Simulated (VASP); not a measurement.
# Cu3I (Pm-3m) in VASP: a series of runs, part 3 of 3

VASP 6.6.1.

## (5) Relaxation of cell and atoms, PBE

The input, INCAR:

```
SYSTEM = Cu3I
ALGO = Normal
EDIFF = 1E-6
EDIFFG = -0.01
ENCUT = 600
GGA = PE
IBRION = 2
ISIF = 3
ISMEAR = 0
LASPH = .True.
LCHARG = .False.
LREAL = .False.
LWAVE = .False.
NELM = 100
NSW = 100
PREC = Accurate
SIGMA = 0.01
```

The input, KPOINTS:

```
k-points
0
Gamma
  10 10 10
  0 0 0
```

The input, POSCAR:

```
Cu3I
1.0
    4.0643331300      0.0000000000      0.0000000000
    0.0000000000      4.0643331300      0.0000000000
    0.0000000000      0.0000000000      4.0643331300
Cu I
3 1
Direct
    0.0000000000      0.5000000000      0.5000000000
    0.5000000000      0.0000000000      0.5000000000
    0.5000000000      0.5000000000      0.0000000000
    0.0000000000      0.0000000000      0.0000000000
```

Potentials or basis: VASP PAW PBE potentials, release 64 (Cu, I).

Command:

```
> cat potpaw_PBE.64/Cu/POTCAR potpaw_PBE.64/I/POTCAR > POTCAR
> mpirun -np 1 vasp_std > vasp.out
```

OUTCAR:

```text
SYSTEM = Cu3I
   EDIFF = 1E-6
   EDIFFG = -0.01
   ENCUT = 600
   GGA = PE
   IBRION = 2
   ISIF = 3
   ISMEAR = 0
   LASPH = .True.
   LREAL = .False.
   NELM = 100
   NSW = 100
   PREC = Accurate

 ion  position               nearest neighbor table
   1  0.000  0.500  0.500-   4 2.87   4 2.87   4 2.87   4 2.87
   2  0.500  0.000  0.500-   4 2.87   4 2.87   4 2.87   4 2.87
   3  0.500  0.500  0.000-   4 2.87   4 2.87   4 2.87   4 2.87
   4  0.000  0.000  0.000-   1 2.87   2 2.87   3 2.87   1 2.87   2 2.87   1 2.87   3 2.87   1 2.87
                             2 2.87   3 2.87   2 2.87   3 2.87

  LATTYP: Found a simple cubic cell.
 ALAT       =     4.0643331300

  Lattice vectors:

 A1 = (   4.0643331300,   0.0000000000,   0.0000000000)
 A2 = (   0.0000000000,   4.0643331300,   0.0000000000)
 A3 = (   0.0000000000,   0.0000000000,   4.0643331300)

Analysis of symmetry for initial positions (statically):
=====================================================================
 Subroutine PRICEL returns:
 Original cell was already a primitive cell.

 Routine SETGRP: Setting up the symmetry group for a
 simple cubic supercell.

 Subroutine GETGRP returns: Found 48 space group operations
 (whereof 48 operations were pure point group operations)
 out of a pool of 48 trial point group operations.

The static configuration has the point symmetry O_h .

Analysis of symmetry for dynamics (positions and initial velocities):
=====================================================================
 Subroutine PRICEL returns:
 Original cell was already a primitive cell.

 Routine SETGRP: Setting up the symmetry group for a
 simple cubic supercell.

 Subroutine GETGRP returns: Found 48 space group operations
 (whereof 48 operations were pure point group operations)
 out of a pool of 48 trial point group operations.

The dynamic configuration has the point symmetry O_h .

 Subroutine INISYM returns: Found 48 space group operations
 (whereof 48 operations are pure point group operations),
 and found     1 'primitive' translations

----------------------------------------------------------------------------------------

                                     Primitive cell

  volume of cell :      67.1379

  direct lattice vectors                    reciprocal lattice vectors
     4.064333130  0.000000000  0.000000000     0.246042824  0.000000000  0.000000000
     0.000000000  4.064333130  0.000000000     0.000000000  0.246042824  0.000000000
     0.000000000  0.000000000  4.064333130     0.000000000  0.000000000  0.246042824

  length of vectors
     4.064333130  4.064333130  4.064333130     0.246042824  0.246042824  0.246042824

  position of ions in fractional coordinates (direct lattice)
     0.000000000  0.500000000  0.500000000
[... 113 lines left out ...]
 conjugate gradient relaxation of ions
 non-spin polarized calculation
 Gauss-broadening in eV      SIGMA  =   0.01
  energy-cutoff  :      600.00
  volume of cell :       67.14
 maximum number of plane-waves:      2284
   NGX = 17   NGY = 17   NGZ = 17

--------------------------------------- Ionic step        1  -------------------------------------------

 number of electron      39.9999944 magnetization

 Free energy of the ion-electron system (eV)
  ---------------------------------------------------
  ext. energy  EPLUGINS =         0.00000000
  ---------------------------------------------------
  free energy    TOTEN  =       -10.63655065 eV

  energy without entropy =      -10.63636282  energy(sigma->0) =      -10.63645673

------------------------ aborting loop because EDIFF is reached ----------------------------------------

  FORCE on cell =-STRESS in cart. coord.  units (eV):
  Direction    XX          YY          ZZ          XY          YZ          ZX
  --------------------------------------------------------------------------------------
  -------------------------------------------------------------------------------------
  Total       -0.1952914     -0.1952914     -0.1952914      0.0000000     -0.0000000      0.0000000
  in kB       -4.6604271     -4.6604271     -4.6604271      0.0000000     -0.0000000      0.0000000
  external PRESSURE =      -4.6604271 kB  Pullay stress =       0.0000000 kB

 VOLUME and BASIS-vectors are now :
 -----------------------------------------------------------------------------
  energy-cutoff  :      600.00
  volume of cell :       67.14
      direct lattice vectors                 reciprocal lattice vectors
     4.064333130  0.000000000  0.000000000     0.246042824  0.000000000  0.000000000
     0.000000000  4.064333130  0.000000000     0.000000000  0.246042824  0.000000000
     0.000000000  0.000000000  4.064333130     0.000000000  0.000000000  0.246042824

 POSITION                                       TOTAL-FORCE (eV/Angst)
 -----------------------------------------------------------------------------------
      0.00000      2.03217      2.03217         0.000000      0.000000      0.000000
      2.03217      0.00000      2.03217         0.000000      0.000000      0.000000
      2.03217      2.03217      0.00000         0.000000      0.000000      0.000000
      0.00000      0.00000      0.00000         0.000000      0.000000      0.000000
 -----------------------------------------------------------------------------------
    total drift:                                0.000000     -0.000000     -0.000000

  FREE ENERGIE OF THE ION-ELECTRON SYSTEM (eV)
  ---------------------------------------------------
  free  energy   TOTEN  =       -10.6365506462 eV

  energy  without entropy=      -10.6363628189  energy(sigma->0) =      -10.63645673

--------------------------------------- Ionic step        2  -------------------------------------------

 number of electron      39.9999961 magnetization

 Free energy of the ion-electron system (eV)
  ---------------------------------------------------
  ext. energy  EPLUGINS =         0.00000000
  ---------------------------------------------------
  free energy    TOTEN  =       -10.63719982 eV

  energy without entropy =      -10.63707334  energy(sigma->0) =      -10.63713658

 E-fermi :   8.4351     XC(G=0): -11.3934

 val. band max:        8.4170143974   @ k =   0.5000   0.4000   0.4000
 cond. band min:       8.4439005517   @ k =   0.3000   0.2000   0.1000
 fundamental gap:      0.0268861543
 Fermi energy:         8.4350562037

 k-point     1 :       0.0000    0.0000    0.0000
  band No.  band energies     occupation
      1      -7.5322      2.00000
      2       3.1031      2.00000
      3       3.3500      2.00000
      4       3.3500      2.00000
      5       3.3500      2.00000
      6       4.1315      2.00000
[... 637 lines left out ...]
     23      11.4418      0.00000
     24      11.8623      0.00000

 [... further k-points ...]

------------------------ aborting loop because EDIFF is reached ----------------------------------------

  FORCE on cell =-STRESS in cart. coord.  units (eV):
  Direction    XX          YY          ZZ          XY          YZ          ZX
  --------------------------------------------------------------------------------------
  -------------------------------------------------------------------------------------
  Total        0.0088316      0.0088316      0.0088316     -0.0000000      0.0000000      0.0000000
  in kB        0.2122541      0.2122541      0.2122541     -0.0000000      0.0000000      0.0000000
  external PRESSURE =       0.2122541 kB  Pullay stress =       0.0000000 kB

 VOLUME and BASIS-vectors are now :
 -----------------------------------------------------------------------------
  energy-cutoff  :      600.00
  volume of cell :       66.66
      direct lattice vectors                 reciprocal lattice vectors
     4.054760230  0.000000000  0.000000000     0.246623707 -0.000000000 -0.000000000
     0.000000000  4.054760230  0.000000000    -0.000000000  0.246623707  0.000000000
     0.000000000 -0.000000000  4.054760230    -0.000000000 -0.000000000  0.246623707

 POSITION                                       TOTAL-FORCE (eV/Angst)
 -----------------------------------------------------------------------------------
      0.00000      2.02738      2.02738        -0.000000      0.000000      0.000000
      2.02738      0.00000      2.02738         0.000000     -0.000000      0.000000
      2.02738      2.02738      0.00000         0.000000      0.000000      0.000000
      0.00000      0.00000      0.00000         0.000000      0.000000      0.000000
 -----------------------------------------------------------------------------------
    total drift:                                0.000000     -0.000000     -0.000000

  FREE ENERGIE OF THE ION-ELECTRON SYSTEM (eV)
  ---------------------------------------------------
  free  energy   TOTEN  =       -10.6371998167 eV

  energy  without entropy=      -10.6370733394  energy(sigma->0) =      -10.63713658

 reached required accuracy - stopping structural energy minimisation
```

CONTCAR:

```text
Cu3I
   1.00000000000000
     4.0547602299260870    0.0000000000000000    0.0000000000000000
     0.0000000000000000    4.0547602299260870    0.0000000000000000
     0.0000000000000000   -0.0000000000000000    4.0547602299260870
  Cu              I
     3     1
Direct
     0.0000000000000000    0.5000000000000000    0.5000000000000000
     0.5000000000000000    0.0000000000000000    0.5000000000000000
     0.5000000000000000    0.5000000000000000    0.0000000000000000
     0.0000000000000000    0.0000000000000000    0.0000000000000000

  0.00000000E+00  0.00000000E+00  0.00000000E+00
  0.00000000E+00  0.00000000E+00  0.00000000E+00
  0.00000000E+00  0.00000000E+00  0.00000000E+00
  0.00000000E+00  0.00000000E+00  0.00000000E+00
```

Wall time 2.4 min (1 thread of Intel Xeon Platinum 8259CL at 2.50GHz (Skylake/Cascade Lake), shared host); peak memory 0.25 GiB.

Results:

```yaml
Free_energy: -10.6372 eV
Relaxed_volume: 16.67 Å³/atom
Relaxed_cell: a = 4.055 Å, b = 4.055 Å, c = 4.055 Å, α = 90.00°, β = 90.00°, γ = 90.00°
Space_group_after_relaxing_to_0.1_Å: Pm-3m (No. 221)
Energy_gained_by_relaxing: 0.2 meV/atom
Ionic_steps: 2
Pressure_after_relaxing: 0.0 GPa
Band_gap_on_the_k_mesh: zero (bands 20 and 21 overlap by 0.47 eV)
```

Step by step:
| step | energy change (eV) | largest force (eV/Å) | pressure (GPa) | volume (Å³) |
| --- | --- | --- | --- | --- |
| 1 | 0.0000 | 0.0000 | -0.47 | 67.14 |
| 2 | -0.0006 | 0.0000 | 0.02 | 66.66 |

Final structure:
```
Cu I
1.0
     4.05476    0.00000    0.00000
     0.00000    4.05476    0.00000
     0.00000    0.00000    4.05476
Cu I
3 1
Direct
  0.00000 0.50000 0.50000
  0.50000 0.00000 0.50000
  0.50000 0.50000 0.00000
  0.00000 0.00000 0.00000
```

Caveat: spin-orbit coupling is left out, which moves the levels of the heavy elements.

## (6) Summary

```tsv
task	cell	k mesh	cutoff (eV)	smearing	gap on the mesh (eV)	pressure (GPa)	relaxed volume (Å³/atom)
single point	a = 4.064 Å, 4 atoms	4 × 4 × 4	520	gaussian 0.1 eV	0.12	0.3	-
relaxation of cell and atoms	relaxed from a = 4.291 Å, 4 atoms	4 × 4 × 4	600	gaussian 0.1 eV	0.12	0.0	16.83
single point	a = 4.052 Å, 4 atoms	10 × 10 × 10	520	gaussian 0.01 eV	none	0.1	-
relaxation of cell and atoms	relaxed from a = 4.064 Å, 4 atoms	10 × 10 × 10	600	gaussian 0.01 eV	none	0.0	16.67
```

Alike in all rows: level PBE; potentials or basis VASP PAW PBE potentials, release 64 (Cu, I); no spin polarisation.

Caveats: spin-orbit coupling is left out, which moves the levels of the heavy elements.

Absolute energies hang on the potentials; compare differences alone.

The gap in the log of VASP goes by the Fermi energy; the results here count the filled bands.